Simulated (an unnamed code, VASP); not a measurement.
## One calculation of ZrS2, two programs

The input INCAR:

```
SYSTEM = ZrS2
ALGO = Normal ; EDIFF = 1E-6
ENCUT = 500 ; GGA = PE
GGA_COMPAT = .FALSE. ; ISIF = 2
ISMEAR = 0 ; IVDW = 12
LASPH = .TRUE. ; LCHARG = .TRUE.
LELF = .TRUE. ; LREAL = .FALSE.
LVHAR = .TRUE. ; LWAVE = .FALSE.
NBANDS = 19 ; NELM = 120
PREC = Accurate ; SIGMA = 0.05
```

Contents of KPOINTS:

```
k-points
0
G
  12 12 6
  0 0 0
```

Contents of POSCAR:

```
ZrS2
1.0
    3.3623932513      0.0000000000      0.0000000000
   -1.6811966256      3.1480194304      0.0000000000
    0.0000000000      0.0000000000      5.7227453969
Zr S
1 2
Direct
    0.0000000000      0.0000000000      0.0000000000
    0.3333333333      0.6666666667      0.2552453888
    0.6666666667      0.3333333333      0.7447546112
```

Input for the unnamed code:

```yaml
crystal:
  lattice:
    - [3.3623932513, 0.0, 0.0]
    - [-1.6811966256, 3.1480194304, 0.0]
    - [0.0, 0.0, 5.7227453969]
  atoms:
    - { symbol: Zr, position: [0.0, 0.0, 0.0] }
    - { symbol: S, position: [0.3333333333, 0.6666666667, 0.2552453888] }
    - { symbol: S, position: [0.6666666667, 0.3333333333, 0.7447546112] }
basis:
  ecutwfc: 420
kpoints:
  mp_grid: { grid: [12, 12, 6] }
hamiltonian:
  xc: pbe
  dispersion: d3bj
scf:
  occupations: { method: gaussian, width: 0.05 }
output:
  forces: true
  stress: true
  eigenvalues: true
```

Change from the starting cell: strain -0.0750 x Voigt [1, 0, 0, 0, 0, 0], atoms carried along.

Alike in both runs: task single point; functional PBE; dispersion D3(BJ); k mesh 12 × 12 × 6; occupations gaussian, width 0.05 eV; no spin polarisation.

|  | VASP | unnamed code |
| --- | --- | --- |
| version | VASP 6.6.1 | unnamed code |
| potentials or method | VASP PAW PBE potentials, release 64 (Zr_sv, S) | scalar-relativistic, plane waves, PAW |
| plane-wave cutoff (eV) | 500 | 420 |
| valence electrons in the cell | 24 | 24 |

VASP gave:

| Quantity | Value |
| --- | --- |
| gap on the k mesh at the Fermi level (eV) | 0.12 |
| least direct gap on the mesh (eV) | 0.83 |
| pressure (GPa) | 9.8 |
| traceless stress, the component that is largest in VASP (GPa) | 7.92 |
| rms of the force components (eV/Å) | 0.470 |

Q: Which values does the unnamed code return?

A: gap on the k mesh at the Fermi level (eV): 0.12; least direct gap on the mesh (eV): 0.83; pressure (GPa): 9.8; traceless stress, the component that is largest in VASP (GPa): 7.94; rms of the force components (eV/Å): 0.467.

Atom by atom the forces differ by 0.003 eV/Å (rms over components).

How long it took:

- unnamed code: 16 s of wall time on 1 thread of an AMD EPYC 7R43 (Zen 3), started by `dft run input.yaml --threads 1 --pin off --max-ram 2560MiB --backend cpu --events-out ev --progress --plain --runs-dir out`.

Each run was timed once on a shared host, so it is rough. A time includes anything else that the run computed. The unnamed code was a development build. These times show the scale of the cost.
